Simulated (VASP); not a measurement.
# Be (Fm-3m) in VASP: a series of runs, part 2 of 2

VASP 6.6.1. The steps go on from the part before.

## (3) Single point, PBEsol

This run uses another cell than the first one, of 7.80 Å³/atom.

Input file INCAR:

```
PREC = Accurate ; ENCUT = 600
EDIFF = 1E-6 ; ISMEAR = -1
SIGMA = 0.05 ; LREAL = F
LASPH = T ; NELM = 120
ALGO = Normal ; ISIF = 2
LWAVE = F ; LCHARG = F
GGA = PS ; NBANDS = 7
GGA_COMPAT = F
```

Input file KPOINTS:

```
Automatic mesh
0
Gamma
  22 22 22
```

Input file POSCAR:

```
Be
1.0
    0.0000000000      1.5740720757      1.5740720757
    1.5740720757      0.0000000000      1.5740720757
    1.5740720757      1.5740720757      0.0000000000
Be
1
Direct
    0.0000000000      0.0000000000      0.0000000000
```

Potentials or basis: VASP PAW PBE potentials, release 64 (Be).

The run is started by

```sh
$ cat potpaw_PBE.64/Be/POTCAR > POTCAR
$ mpirun -np 1 vasp_std > vasp.out
```

OUTCAR:

```text
PREC = Accurate
   ENCUT = 600
   EDIFF = 1E-6
   ISMEAR = -1
   LREAL = F
   LASPH = T
   NELM = 120
   ISIF = 2
   GGA = PS

 ion  position               nearest neighbor table
   1  0.000  0.000  0.000-

  LATTYP: Found a face centered cubic cell.
 ALAT       =     3.1481441514

  Lattice vectors:

 A1 = (   0.0000000000,   1.5740720757,   1.5740720757)
 A2 = (   1.5740720757,   0.0000000000,   1.5740720757)
 A3 = (   1.5740720757,   1.5740720757,   0.0000000000)

Analysis of symmetry for initial positions (statically):
=====================================================================
 Subroutine PRICEL returns:
 Original cell was already a primitive cell.

 Routine SETGRP: Setting up the symmetry group for a
 face centered cubic supercell.

 Subroutine GETGRP returns: Found 48 space group operations
 (whereof 48 operations were pure point group operations)
 out of a pool of 48 trial point group operations.

The static configuration has the point symmetry O_h .

Analysis of symmetry for dynamics (positions and initial velocities):
=====================================================================
 Subroutine PRICEL returns:
 Original cell was already a primitive cell.

 Routine SETGRP: Setting up the symmetry group for a
 face centered cubic supercell.

 Subroutine GETGRP returns: Found 48 space group operations
 (whereof 48 operations were pure point group operations)
 out of a pool of 48 trial point group operations.

The dynamic configuration has the point symmetry O_h .

 Subroutine INISYM returns: Found 48 space group operations
 (whereof 48 operations are pure point group operations),
 and found     1 'primitive' translations

----------------------------------------------------------------------------------------

                                     Primitive cell

  volume of cell :       7.8002

  direct lattice vectors                    reciprocal lattice vectors
[... 106 lines left out ...]
  volume/ion in A,a.u.               =       7.80        52.64
  Fermi-wavevector in a.u.,A,eV,Ry     =   1.040040  1.965391 14.717205  1.081684
  Thomas-Fermi vector in A             =   2.174598
   LORBIT       =      0    0 simple, 1 ext, 2 COOP (PROOUT), +10 PAW based schemes
   GGA     = PS    functional components
   LHFCALC =     F    Hartree Fock is set to
   AEXX    =    0.0000 exact exchange contribution
   IVDW    =     0    specifies the selected vdW correction
   LEPSILON=     F    determine dielectric tensor
   LRPA    =     F    only Hartree local field effects (RPA)
 non-spin polarized calculation
  energy-cutoff  :      600.00
  volume of cell :        7.80
 maximum number of plane-waves:       273
 NGX is ok and might be reduce to    18

 number of electron       2.0000000 magnetization

 Free energy of the ion-electron system (eV)
  ---------------------------------------------------
  ext. energy  EPLUGINS =         0.00000000
  ---------------------------------------------------
  free energy    TOTEN  =        -3.92001936 eV

  energy without entropy =       -3.91932235  energy(sigma->0) =       -3.91967085

 E-fermi :   7.7102     XC(G=0): -10.6562

 val. band max:        7.6831934515   @ k =   0.5000   0.0000   0.0000
 cond. band min:       7.7446909402   @ k =  -0.4545   0.0909   0.0455
 fundamental gap:      0.0614974887
 Fermi energy:         7.7101560885

 k-point     1 :       0.0000    0.0000    0.0000
  band No.  band energies     occupation
      1      -4.2947      2.00000
      2      27.2172      0.00000
      3      27.2172      0.00000
      4      27.2172      0.00000
      5      36.9224      0.00000
      6      36.9224      0.00000
      7      36.9224      0.00000
[... 221 lines left out ...]
 k-point    24 :      -0.4545    0.0455    0.0000
  band No.  band energies     occupation
      1       2.1687      2.00000
      2       7.9625      0.01277
      3      23.7946      0.00000
      4      24.1669      0.00000
      5      32.6664      0.00000
      6      34.3461      0.00000
      7      37.8188      0.00000

 [... further k-points ...]

------------------------ aborting loop because EDIFF is reached ----------------------------------------

  FORCE on cell =-STRESS in cart. coord.  units (eV):
  Direction    XX          YY          ZZ          XY          YZ          ZX
  --------------------------------------------------------------------------------------
  -------------------------------------------------------------------------------------
  Total        0.0177813      0.0177813      0.0177813      0.0000000      0.0000000     -0.0000000
  in kB        3.6523271      3.6523271      3.6523271      0.0000000      0.0000000     -0.0000000
  external PRESSURE =       3.6523271 kB  Pullay stress =       0.0000000 kB

 VOLUME and BASIS-vectors are now :
 -----------------------------------------------------------------------------
  energy-cutoff  :      600.00
  volume of cell :        7.80
      direct lattice vectors                 reciprocal lattice vectors
     0.000000000  1.574072076  1.574072076    -0.317647462  0.317647462  0.317647462
     1.574072076  0.000000000  1.574072076     0.317647462 -0.317647462  0.317647462
     1.574072076  1.574072076  0.000000000     0.317647462  0.317647462 -0.317647462

 POSITION                                       TOTAL-FORCE (eV/Angst)
 -----------------------------------------------------------------------------------
      0.00000      0.00000      0.00000         0.000000      0.000000      0.000000
 -----------------------------------------------------------------------------------
    total drift:                                0.000000      0.000000     -0.000000

  FREE ENERGIE OF THE ION-ELECTRON SYSTEM (eV)
  ---------------------------------------------------
  free  energy   TOTEN  =        -3.9200193611 eV

  energy  without entropy=       -3.9193223453  energy(sigma->0) =       -3.91967085
```

OSZICAR:

```text
N       E                     dE             d eps       ncg     rms          rms(c)
DAV:   1    -0.214020894514E+01   -0.21402E+01   -0.12091E+03  4893   0.263E+02
DAV:   2    -0.393070112928E+01   -0.17905E+01   -0.16402E+01  6293   0.299E+01
DAV:   3    -0.393389840135E+01   -0.31973E-02   -0.31972E-02  5544   0.118E+00
DAV:   4    -0.393389885242E+01   -0.45107E-06   -0.45105E-06  7007   0.142E-02
DAV:   5    -0.393389885234E+01    0.81258E-10   -0.12669E-10  5558   0.391E-05    0.819E-01
DAV:   6    -0.392391246320E+01    0.99864E-02   -0.82298E-04  5208   0.319E-01    0.500E-01
DAV:   7    -0.392002300470E+01    0.38895E-02   -0.85841E-04  4956   0.324E-01    0.947E-03
DAV:   8    -0.392001873368E+01    0.42710E-05   -0.11037E-06  6230   0.930E-03    0.334E-03
DAV:   9    -0.392001936106E+01   -0.62738E-06   -0.21909E-07  4963   0.299E-03
   1 F= -.39200194E+01 E0= -.39196709E+01  d E =-.697016E-03
```

Wall time 9.5 s (1 thread of Intel Xeon 8481C, shared host); peak memory 0.13 GiB.

Results:

- Free energy: -3.9200 eV
- Pressure: 0.4 GPa
- Band gap on the k mesh: zero (bands 1 and 2 overlap by 0.70 eV)

Levels at points of the mesh, in eV from the Fermi level:
```
           k point  band 1  band 2  band 3  band 4  band 5
(0.00, 0.00, 0.00)  -12.00   19.51   19.51   19.51   29.21
(0.50, 0.00, 0.00)   -5.43   -0.03   16.54   16.54   26.33
(0.50, 0.50, 0.00)   -2.79    3.80    9.50    9.50   15.18
```

Caveat: the PAW data sets were made with another functional, which shifts forces and pressure a little.

The gap in the log of VASP goes by the Fermi energy; the results here count the filled bands.